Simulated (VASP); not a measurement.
# ZnO: single point with PBE+D3(BJ)

The system is ZnO, a slab with vacuum.

```
CELL_PARAMETERS angstrom
3.31900 0.00000 0.00000
-1.65950 2.87434 0.00000
0.00000 0.00000 28.00000
ATOMIC_POSITIONS crystal
Zn 0.33333 0.66667 0.51530
O 0.66667 0.33333 0.48470
```

| Property | Result |
| --- | --- |
| Program | VASP 6.6.1 |
| Task | single point |
| Functional | PBE |
| Dispersion | D3(BJ) |
| Potentials or basis | VASP PAW PBE potentials, release 64 (Zn, O) |
| Cutoff | 520 eV |
| k mesh | 9 × 9 × 1 |
| Occupations | gaussian, width 0.02 eV |
| Spin | no spin polarisation |
| Dipole correction | yes |
| Further INCAR settings | ALGO = Normal; EDIFF = 1e-06; NBANDS = 16; NELMDL = -8 |

The largest force is 3.392 eV/Å, the band gap on the k mesh is 0.81 eV and the dispersion energy per atom is -0.078 eV.

Forces on the atoms (eV/Å):
```
Zn   0.000  0.000 -3.392
O    0.000  0.000  3.392
```

Levels at points of the mesh, in eV from the valence-band top:
| k point | band 7 | band 8 | band 9 | band 10 | band 11 | band 12 |
| --- | --- | --- | --- | --- | --- | --- |
| (0.00, 0.00, 0.00) | -2.88 | 0.00 | 0.00 | 0.81 | 3.48 | 4.03 |

Run time: 110 s on 1 thread of Intel Xeon 8481C, with other jobs on the host, peak memory 0.39 GiB.
